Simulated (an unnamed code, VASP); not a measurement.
## Two plane-wave programs on SnO

```
Sn O
1.0
     3.35500    0.00000    0.00000
     0.00000    5.67410    0.00000
     0.00000    0.00000    4.22197
Sn O
2 2
Cartesian
  -0.1591 1.1568 1.9415
  1.6775 4.3582 0.0555
  0.0000 5.0570 3.1110
  1.6775 0.6171 1.0000
```

Alike in both runs: task single point; functional PBEsol; k mesh 8 × 6 × 6; occupations gaussian, width 0.05 eV; no spin polarisation.

|  | VASP | unnamed code |
| --- | --- | --- |
| version | VASP 6.6.1 | unnamed code |
| potentials or method | VASP PAW PBE potentials, release 64 (Sn_d, O) | scalar-relativistic, plane waves, PAW |
| plane-wave cutoff (eV) | 600 | 420 |
| valence electrons in the cell | 40 | 40 |

VASP gave:

| Item | Value |
| --- | --- |
| gap on the k mesh at the Fermi level (eV) | 1.24 |
| least direct gap on the mesh (eV) | 1.72 |
| pressure (GPa) | 5.8 |
| traceless stress, the component that is largest in VASP (GPa) | 5.15 |
| rms of the force components (eV/Å) | 1.937 |

Estimate the unnamed code's values.

gap on the k mesh at the Fermi level (eV): 1.26; least direct gap on the mesh (eV): 1.74; pressure (GPa): 5.7; traceless stress, the component that is largest in VASP (GPa): 5.17; rms of the force components (eV/Å): 1.926.

VASP's potentials were made for PBE, not for PBEsol. Atom by atom the forces differ by 0.035 eV/Å (rms over components).

Cost of the runs:

|  | VASP | unnamed code |
| --- | --- | --- |
| wall time | not given | 15 s |
| run on | 1 core | 1 thread |
| processor | virtual AMD Turin | Intel Xeon Platinum 8488C (Sapphire Rapids) |
| launch command | `mpirun -np 1 vasp_std > vasp.out` | `dft run input.yaml --threads 1 --pin off --max-ram 2560MiB --backend cpu --events-out ev --progress --plain --runs-dir out` |

Each time is that of a single run on a shared host, so it is rough. A time includes anything else that the run computed. The unnamed code was a development build. These times show the scale of the cost.
